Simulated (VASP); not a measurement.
The system is P4C.

```
P C
1.0
    -0.05798    3.18223   -0.01273
    -0.54919   -0.01118    5.50613
    12.90969   -1.83306   -0.23023
P C
8 2
Cartesian
  0.8265 -0.1468 4.4963
  11.5826 1.3557 0.8888
  3.1236 -0.0505 0.2838
  3.5776 1.5715 4.4625
  5.8909 1.4789 0.3671
  9.0776 1.3298 4.9527
  8.6772 -0.0555 0.7429
  6.4106 -0.1246 4.8099
  12.3373 -0.2250 0.2185
  0.0087 1.5564 5.0935
```

```yaml
Program: VASP 6.6.1
Task: relaxation of cell and atoms
Functional: PBE
Potentials_or_basis: VASP PAW PBE potentials, release 64 (P, C)
Cutoff: 600 eV
k_mesh: 4 × 4 × 4
Occupations: gaussian, width 0.1 eV
Spin: no spin polarisation
```

At the start: pressure -0.7 GPa; volume 22.52 Å³/atom.

Q: How do energy, volume and symmetry change on relaxing?

A: Over 29 steps the energy falls by 82.6 meV/atom and the volume is 22.35 Å³/atom (-0.7 %); space group P1 (No. 1, to 0.1 Å) before and after.

Step by step:
| step | energy change (eV) | largest force (eV/Å) | pressure (GPa) | volume (Å³) |
| --- | --- | --- | --- | --- |
| 1 | 0.0000 | 3.4690 | -0.67 | 225.20 |
| 2 | 1.2970 | 21.3772 | 5.52 | 221.96 |
| 3 | -0.4843 | 2.7529 | 0.34 | 223.97 |
| 4 | -0.5223 | 2.6317 | -0.39 | 223.70 |
| 5 | -0.7508 | 0.5644 | -0.43 | 223.87 |
| 6 | -0.7967 | 0.4244 | 0.42 | 222.31 |
| 7 | -0.7992 | 0.3329 | 0.25 | 222.60 |
| 8 | -0.8078 | 0.4533 | -0.17 | 223.27 |
| 9 | -0.8078 | 0.4785 | -0.19 | 223.30 |
| 10 | -0.8132 | 0.1840 | -0.13 | 223.37 |
| 11 | -0.8142 | 0.1801 | -0.10 | 223.42 |
| 12 | -0.8165 | 0.1194 | -0.03 | 223.30 |
| 13 | -0.8180 | 0.1272 | 0.08 | 223.11 |
| 14 | -0.8196 | 0.0921 | 0.07 | 223.20 |
| 15 | -0.8206 | 0.1861 | 0.06 | 223.35 |
| 16 | -0.8217 | 0.1107 | -0.06 | 223.54 |
| 17 | -0.8217 | 0.1450 | -0.09 | 223.58 |
| 18 | -0.8229 | 0.1139 | -0.08 | 223.59 |
| 19 | -0.8242 | 0.0829 | -0.06 | 223.62 |
| 20 | -0.8249 | 0.0492 | -0.01 | 223.49 |
| 21 | -0.8250 | 0.0561 | 0.03 | 223.39 |
| 22 | -0.8253 | 0.0740 | 0.03 | 223.42 |
| 23 | -0.8253 | 0.0831 | 0.03 | 223.42 |
| 24 | -0.8255 | 0.0320 | -0.01 | 223.48 |
| 25 | -0.8255 | 0.0433 | -0.04 | 223.52 |
| 26 | -0.8256 | 0.0363 | -0.02 | 223.50 |
| 27 | -0.8258 | 0.0307 | 0.02 | 223.47 |
| 28 | -0.8258 | 0.0358 | 0.03 | 223.45 |
| 29 | -0.8259 | 0.0198 | 0.02 | 223.52 |

Final structure:
```cif
data_structure
_symmetry_space_group_name_H-M 'P 1'
_symmetry_Int_Tables_number 1
_cell_length_a 3.1318
_cell_length_b 5.5161
_cell_length_c 13.1386
_cell_angle_alpha 97.071
_cell_angle_beta 96.837
_cell_angle_gamma 91.014
_cell_volume 223.52
loop_
_atom_site_label
_atom_site_type_symbol
_atom_site_fract_x
_atom_site_fract_y
_atom_site_fract_z
_atom_site_occupancy
P1 P 0.04070 0.80587 0.09447 1
P2 P 0.95874 0.20145 0.90451 1
P3 P 0.12458 0.05318 0.24630 1
P4 P 0.65279 0.83854 0.31563 1
P5 P 0.73592 0.09877 0.46399 1
P6 P 0.87526 0.94571 0.75485 1
P7 P 0.34630 0.15603 0.68349 1
P8 P 0.26586 0.89053 0.53662 1
C1 C 0.48255 0.07407 0.96059 1
C2 C 0.51729 0.93585 0.03954 1
```

Caveat: the k points lie up to 0.51 Å⁻¹ apart in the final cell.

Timing: the PBE cell relaxation behind this (10 atoms in its input) took 1.7 h of wall time on one MPI rank of virtual AMD Turin. The command was `mpirun -np 1 vasp_std > vasp.out`. The host was shared with other jobs, which can slow a run.
